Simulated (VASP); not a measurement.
The system is CuI.

```
CELL_PARAMETERS angstrom
0.00000 3.03150 3.03150
3.03150 0.00000 3.03150
3.03150 3.03150 0.00000
ATOMIC_POSITIONS crystal
I 0.00000 0.00000 0.00000
Cu 0.75000 0.75000 0.75000
```

Base run:

```yaml
Program: VASP 6.6.1
Functional: RPBE
Potentials_or_basis: VASP PAW PBE potentials, release 64 (I, Cu)
Cutoff: 520 eV
k_mesh: 8 × 8 × 8
Occupations: fermi-dirac, width 0.05 eV
Spin: no spin polarisation
```

Its results: band gap on the k mesh 1.28 eV; pressure 2.4 GPa.

The run is repeated on the same cell with these changes: functional from RPBE to PBE0; k mesh from 8 × 8 × 8 to 4 × 4 × 4. What comes out?

Band gap on the k mesh 3.31 eV; pressure 0.4 GPa.

Several settings changed at once.

Caveats: some runs use coarse meshes; the PAW data sets were made with another functional, which shifts forces and pressure a little; spin-orbit coupling is left out, which moves the levels of the heavy elements.

Wall time of the runs with 2 atoms in the input: RPBE single point, 22 s; PBE0 single point, 5.5 min. They ran on one MPI rank of Intel Xeon Platinum 8488C (Sapphire Rapids). Launch command: `mpirun -np 1 vasp_std > vasp.out`. This isn't a like-for-like benchmark. The hosts were shared with other jobs.
